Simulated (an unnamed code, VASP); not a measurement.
MnS: VASP beside the unnamed code

The input INCAR:

```
ALGO = Normal
EDIFF = 1E-6
ENCUT = 520
GGA = PS
ISIF = 2
ISMEAR = 0
ISPIN = 2
LASPH = True
LCHARG = True
LELF = True
LMAXMIX = 4
LORBIT = 11
LREAL = False
LVHAR = True
LWAVE = False
MAGMOM = 4.29 0
NBANDS = 20
NELM = 150
PREC = Accurate
SIGMA = 0.1
```

KPOINTS

```
k-points
0
Gamma
  14 14 14
```

POSCAR

```
MnS
1.0
    0.0000000000      2.7319313548      2.7319313548
    2.7319313548      0.0000000000      2.7319313548
    2.7319313548      2.7319313548      0.0000000000
Mn S
1 1
Direct
    0.0000000000      0.0000000000      0.0000000000
    0.2500000000      0.2500000000      0.2500000000
```

Input for the unnamed code:

```yaml
crystal:
  lattice:
    - [0.0, 2.7319313548, 2.7319313548]
    - [2.7319313548, 0.0, 2.7319313548]
    - [2.7319313548, 2.7319313548, 0.0]
  atoms:
    - { symbol: Mn, position: [0.0, 0.0, 0.0], spin: 4.29 }
    - { symbol: S, position: [0.25, 0.25, 0.25] }
basis:
  ecutwfc: 420
kpoints:
  mp_grid: { grid: [14, 14, 14] }
  band_path:
    path:
      - [[0.0, 0.0, 0.0], [-0.5, -0.5, 0.0], [-0.375, -0.375, 0.25]]
      - [[-0.375, 0.0, 0.375], [0.0, 0.0, 0.0], [0.0, 0.0, 0.5], [-0.5, -0.25, 0.25], [-0.5, -0.5, 0.0]]
    npoints: 14
hamiltonian:
  xc: pbesol
scf:
  occupations: { method: gaussian, width: 0.1 }
  n_extra_bands: 6
output:
  forces: true
  stress: true
  eigenvalues: true
  populations: true
  dos: { projected: true, de: 0.02, nscf_kmesh: { grid: [21, 21, 21] } }
  bader: true
  write_density: true
  write_potential: true
  elf: true
  volumetric_format: npy
magnetization:
  spin_polarized: true
checkpoint:
  read: start.run
  write: ck
  compress: false
  write_wavefunctions: false
  write_every: 100000
```

Alike in both runs: task single point; functional PBEsol; k mesh 14 × 14 × 14; occupations gaussian, width 0.1 eV; collinear spin.

```csv
,VASP,unnamed code
version,VASP 6.6.1,unnamed code
potentials or method,"VASP PAW PBE potentials, release 64 (Mn_pv, S)","scalar-relativistic, plane waves, PAW"
plane-wave cutoff (eV),520,420
valence electrons in the cell,19,21
```

The unnamed code gave:

| Item | Value |
| --- | --- |
| gap on the k mesh at the Fermi level (eV) | none |
| pressure (GPa) | 0.0 |
| net moment per atom (μB) | 2.30 |
| size of the moment on the site where the two differ most (μB) | 3.90 |

Q: What did VASP give for the same quantities?

A: gap on the k mesh at the Fermi level (eV): none; pressure (GPa): 0.1; net moment per atom (μB): 2.31; size of the moment on the site where the two differ most (μB): 4.10.

VASP's potentials were made for PBE, not for PBEsol. Site moments also hang on the region over which each program counts them. A gap of «none» marks a metal or a gap that the smearing closes. VASP's potentials hold 19 valence electrons a cell and the unnamed code's 21, so a difference there can come from the potentials and not from the codes. The unnamed code's warnings: stability check not made.

Cost of the runs:

|  | VASP | unnamed code |
| --- | --- | --- |
| wall time | not given | 65 s |
| run on | 1 core | 1 thread |
| processor | Intel Xeon Platinum 8259CL (Skylake/Cascade Lake) | Arm Neoverse V1 |
| launch command | `mpirun -np 1 vasp_std > vasp.out` | `dft run input.yaml --threads 1 --pin off --max-ram 2560MiB --backend cpu --events-out ev --progress --plain --runs-dir out` |

Each run was timed once on a host shared with other jobs, which can slow it. A run may also have computed things that aren't shown. The unnamed code was a development build. These times show the scale of the cost.
